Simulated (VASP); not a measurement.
Here is a VASP 6.6.1 calculation.

File INCAR:

```
SYSTEM = Mg
PREC = Accurate
ENCUT = 600
EDIFF = 1E-7
ISMEAR = -1
SIGMA = 0.1
LREAL = .False.
LASPH = .True.
NELM = 120
ALGO = Normal
ISIF = 3
LWAVE = .False.
LCHARG = .False.
GGA = PS
IBRION = 2
NSW = 100
EDIFFG = -0.01
PSTRESS = 60.0
GGA_COMPAT = .False.
NELMIN = 4
```

Contents of KPOINTS:

```
regular mesh
0
Gamma
  13 13 7
  0 0 0
```

The input POSCAR:

```
Mg
1.0
    3.2093000000      0.0000000000      0.0000000000
   -1.6046500000      2.7793353284      0.0000000000
    0.0000000000      0.0000000000      5.2103000000
Mg
2
Direct
    0.3333333333      0.6666666667      0.2500000000
    0.6666666667      0.3333333333      0.7500000000
```

Potentials or basis: VASP PAW PBE potentials, release 64 (Mg).

Launch:

```sh
$ cat potpaw_PBE.64/Mg/POTCAR > POTCAR
$ mpirun -np 1 vasp_std > vasp.out
```

Task: Estimate the space group after relaxing (to 0.1 Å).

Result: P6_3/mmc (No. 194).

Task: Estimate the relaxed volume.

Result: 19.89 Å³/atom.

Task: Predict the relaxed cell.

Result: a = 3.052 Å, b = 3.052 Å, c = 4.932 Å, α = 90.00°, β = 90.00°, γ = 120.00°.

Final structure:
```
Mg
1.0
     3.05182    0.00000    0.00000
    -1.52591    2.64296    0.00000
     0.00000    0.00000    4.93214
Mg
2
Direct
  0.33333 0.66667 0.25000
  0.66667 0.33333 0.75000
```

Caveat: the cell is relaxed towards a set pressure, so the run minimises the enthalpy, not the energy; the PAW data sets were made with another functional, which shifts forces and pressure a little.

Time and hardware: the PBEsol cell relaxation behind this (2 atoms in its input) took 69 s on one MPI rank of Intel Xeon (Emerald Rapids). The host was shared with other jobs.
